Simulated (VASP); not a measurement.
A run of VASP 6.6.1:

File INCAR:

```
PREC     = Accurate       # precision mode
ENCUT    = 520            # plane-wave cutoff, eV
EDIFF    = 1E-6           # SCF threshold, eV
ISMEAR   = -1             # smearing method
SIGMA    = 0.01           # smearing width, eV
LREAL    = Auto         
LASPH    = True           # aspherical terms in the spheres
NELM     = 80             # most SCF steps
ALGO     = Normal         # electronic algorithm
ISIF     = 2              # what is computed and relaxed
LWAVE    = False          # write WAVECAR
LCHARG   = True           # write CHGCAR
GGA      = PE             # functional
LELF     = True           # ELF
LVHAR    = True         
NELECT   = 390.0        
NBANDS   = 250            # bands
```

The input KPOINTS:

```
Automatic mesh
0
Gamma
  1 1 1
  0.25 0.25 0.25
```

Contents of POSCAR:

```
NaSi48C48
1.0
    9.2818844900      5.3588986200      0.0000000000
   -9.2818845900      5.3588984500      0.0000000000
    0.0000000000      0.0000000000     10.1287833600
Si C Na
48 48 1
Direct
   -0.0023460685      0.1658921794      0.9375881251
    0.1674955617      0.0002626036      0.9377307878
    0.3185208315      0.3337402588      0.9458396591
   -0.0000904815      0.3340305658      0.4379419366
    0.1669102826      0.1674074859      0.4371459871
    0.3346463234     -0.0003252013      0.4371464807
    0.0005156010      0.0008281453      0.6875736949
    0.1644614047      0.3339356067      0.6859297660
    0.3281642764      0.1609268994      0.6828440055
    0.0014110230      0.0012800151      0.1881132148
    0.1652802139      0.3339725704      0.1914667272
    0.3343151086      0.1670813945      0.1886854454
    0.0043371087      0.6692408725      0.9375912844
    0.1655055547      0.5016515122      0.9375956285
    0.3331307993      0.8304163367      0.9375885200
    0.0026038320      0.8353652098      0.4379455895
    0.1679197350      0.6673483734      0.4376479230
    0.3335396898      0.5006352782      0.4371557612
    0.0018009797      0.5014679336      0.6875773479
    0.1680651576      0.8332809253      0.6875724115
    0.3336221957      0.6670437048      0.6875670801
    0.0009613866      0.5010679064      0.1881021572
    0.1685185886      0.8341775852      0.1881139059
    0.3340644488      0.6666182462      0.1881245686
    0.5009538914      0.1512708051      0.9458332417
    0.6688862966     -0.0017292456      0.9375955297
    0.8344900332      0.3337724216      0.9377275298
    0.5012510300      0.3340140821      0.4372077912
    0.6678777422      0.1663024402      0.4371494426
    0.8345880831      0.0006803774      0.4376464421
    0.5011748839     -0.0027739645      0.6859247308
    0.6741417991      0.3339664784      0.6828492381
    0.8342806390      0.1663839394      0.6875639208
    0.5012067544     -0.0019573396      0.1914686030
    0.6680556166      0.3339446894      0.1886760662
    0.8338555997      0.1668280125      0.1881202245
    0.5010142168      0.6672601914      0.9377296031
    0.6835095033      0.5162693213      0.9458850742
    0.8364708975      0.8370972699      0.9375910870
    0.5012680865      0.8326690988      0.4379445035
    0.6689797906      0.6683528633      0.4371496401
    0.8355910348      0.5017445995      0.4371450985
    0.5012011245      0.5068972683      0.6828561491
    0.6687033796      0.8345650554      0.6875786314
    0.8378625515      0.6706263540      0.6859123898
    0.5011831154      0.5008211146      0.1886793243
    0.6683030407      0.8337235346      0.1881058102
    0.8370897642      0.6698536745      0.1914825237
    0.0003422104      0.1670080405      0.7499539412
    0.1656400768     -0.0015981604      0.7496374175
    0.3283691392      0.3338182445      0.7482019045
   -0.0007598285      0.3340408221      0.2506470827
    0.1677116011      0.1678538118      0.2495650178
    0.3350928081      0.0004739058      0.2495653140
    0.0012208210      0.0010529671      0.5005393856
    0.1666733471      0.3339563992      0.4992773387
    0.3339564827      0.1667195365      0.4981967548
    0.0020877786      0.0023198435      0.0004827826
    0.1588758495      0.3338599240      0.0044603580
    0.3341098946      0.1668712246      0.0006385762
    0.0018109480      0.6677313158      0.7499596674
    0.1671896514      0.5007556372      0.7499481162
    0.3342409957      0.8331041222      0.7499492022
    0.0033039153      0.8360641080      0.2506465890
    0.1679382452      0.6673753949      0.2496381757
    0.3339040285      0.5002371639      0.2495747920
    0.0011453741      0.5010242462      0.5005372136
    0.1682884049      0.8339823083      0.5005345479
    0.3341157557      0.6668507662      0.5005231941
    0.0001047398      0.5013511144      0.0004707377
    0.1695561316      0.8348506549      0.0004802156
    0.3335506518      0.6653777648      0.0004909770
    0.5010614200      0.1611345421      0.7482014108
    0.6679901533     -0.0000476797      0.7499545335
    0.8365368894      0.3338452174      0.7496157959
    0.5012725668      0.3340309861      0.2495613649
    0.6674778820      0.1666702043      0.2495787411
    0.8346077154      0.0006924680      0.2496445931
    0.5011931207     -0.0005626386      0.4992744755
    0.6683978051      0.3339553719      0.4981969523
    0.8340880399      0.1668818251      0.5005284267
    0.5010980804     -0.0083578392      0.0044649983
    0.6680260655      0.3338451094      0.0006512135
    0.8326117729      0.1663134556      0.0004975918
    0.5010770207      0.6692909147      0.7496122417
    0.6738215867      0.5065836672      0.7482095066
    0.8349676402      0.8345732070      0.7499626293
    0.5012785256      0.8320006887      0.2506453055
    0.6686291218      0.6675883776      0.2495787411
    0.8348409874      0.5013947941      0.2495783462
    0.5011888846      0.5011600057      0.4981978408
    0.6682587774      0.8339075655      0.5005408665
    0.8356963914      0.6684608404      0.4992698353
    0.5010777940      0.5007851756      0.0006473630
    0.6685877320      0.8328650313      0.0004740945
    0.8432548843      0.6760173939      0.0044943206
    0.5010865855      0.3338454358      0.8456274259
```

Potentials or basis: VASP PAW PBE potentials, release 64 (Si, C, Na_pv).

Launch:

```console
$ cat potpaw_PBE.64/Si/POTCAR potpaw_PBE.64/C/POTCAR potpaw_PBE.64/Na_pv/POTCAR > POTCAR
$ mpirun -np 1 vasp_std > vasp.out
```

Hardware: 1 thread of Intel(R) Xeon(R) Platinum 8259CL CPU @ 2.50GHz (Skylake/Cascade Lake), with other jobs on the host.

Question: How long does it take, and how much memory?

Answer: Wall time 54 min on 1 thread of Intel(R) Xeon(R) Platinum 8259CL CPU @ 2.50GHz (Skylake/Cascade Lake), on a shared host, peak memory 1.6 GiB. Counts: scf iterations 16, k points 6.
